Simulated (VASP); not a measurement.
MgO, 4 atoms in the cell. The cell holds a slab with vacuum, 4 atoms: a = 3.295 Å, b = 3.295 Å, c = 17.500 Å, α = 90.00°, β = 90.00°, γ = 120.00°. 

| Item | Value |
| --- | --- |
| Program | VASP 6.6.1 |
| Task | single point |
| Functional | PBE |
| Dispersion | D3(BJ) |
| Potentials or basis | VASP PAW PBE potentials, release 64 (Mg, O) |
| Cutoff | 520 eV |
| k mesh | 9 × 9 × 1 |
| Occupations | gaussian, width 0.05 eV |
| Spin | no spin polarisation |
| Dipole correction | yes |
| Further INCAR settings | ALGO = Normal; EDIFF = 1e-06; NBANDS = 16; NELMDL = -8 |

Potentials or basis: VASP PAW PBE potentials, release 64 (Mg, O).

Command:

```bash
$ cat potpaw_PBE.64/Mg/POTCAR potpaw_PBE.64/O/POTCAR > POTCAR
$ mpirun -np 1 vasp_std > vasp.out
```

Hardware: 1 thread of AMD EPYC 7R43 64-Core Processor (Zen 3), on a shared host.

Task: How long does it take, and how much memory?

Result: Wall time 120 s on 1 thread of AMD EPYC 7R43 64-Core Processor (Zen 3), on a shared host, peak memory 0.3 GiB. Counts: scf iterations 22, k points 25.
